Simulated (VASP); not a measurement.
Runs of VASP 6.6.1 on ReBr2. The structure is that of space group Fm-3m (No. 225), or close to it. The cells are those of the table. 

| task | spin | cell | k mesh | cutoff (eV) | gap on the mesh (eV) | pressure (GPa) | moment (μB) | relaxed volume (Å³/atom) |
| --- | --- | --- | --- | --- | --- | --- | --- | --- |
| single point | collinear | a = 4.448 Å, angles 60.0°, 3 atoms | 6 × 6 × 6 | 520 | none | 0.1 | 0.00 | - |
| relaxation of cell and atoms | collinear | relaxed from a = 4.458 Å, angles 60.0°, 3 atoms | 6 × 6 × 6 | 600 | none | 0.0 | 0.00 | (b) |
| single point | collinear | a = 4.458 Å, angles 60.0°, 3 atoms | 4 × 4 × 4 | 520 | none | -0.1 | 0.73 | - |
| relaxation of cell and atoms | off | relaxed from a = 4.448 Å, angles 60.0°, 3 atoms | 12 × 12 × 12 | 600 | none | 0.0 | - | 20.79 |
| single point | off | a = 4.450 Å, angles 60.0°, 3 atoms | 12 × 12 × 12 | 520 | none | 0.1 | - | - |
| relaxation of cell and atoms | collinear | relaxed from a = 4.672 Å, angles 60.0°, 3 atoms | 4 × 4 × 4 | 600 | none | -0.1 | 0.73 | (a) |
| single point | collinear | a = 4.672 Å, angles 60.0°, 3 atoms | 6 × 6 × 6 | 520 | none | -9.6 | 0.19 | - |

Alike in all rows: level PBE; potentials or basis VASP PAW PBE potentials, release 64 (Re, Br); smearing gaussian 0.1 eV.

Q: Fill in the values left out.

A: (a) 20.89; (b) 20.77.

Caveats: some runs use coarse meshes; spin-orbit coupling is left out, which moves the levels of the heavy elements; an odd number of electrons without spin polarisation forces a metal (at least some runs); a magnetic or distorted state may lie lower (at least some runs); the cell stands under tension (at least some runs); a moment this small can come from the mesh or the smearing (at least some runs).

A k mesh can miss the band edges, and the runs leave out spin-orbit coupling on Br, Re.

A gap of «none» marks levels without a gap at the run's occupations.

Wall time of the runs with 3 atoms in the input: PBE single point (4 runs), 66 s to 2.6 min each; PBE cell relaxation (3 runs), 2.8 to 4.5 min each. They ran on one MPI rank of Intel Xeon 8259CL. Launch command: `mpirun -np 1 vasp_std > vasp.out`. Each time covers all that its run computed. The hosts were shared with other jobs, which can slow a run.
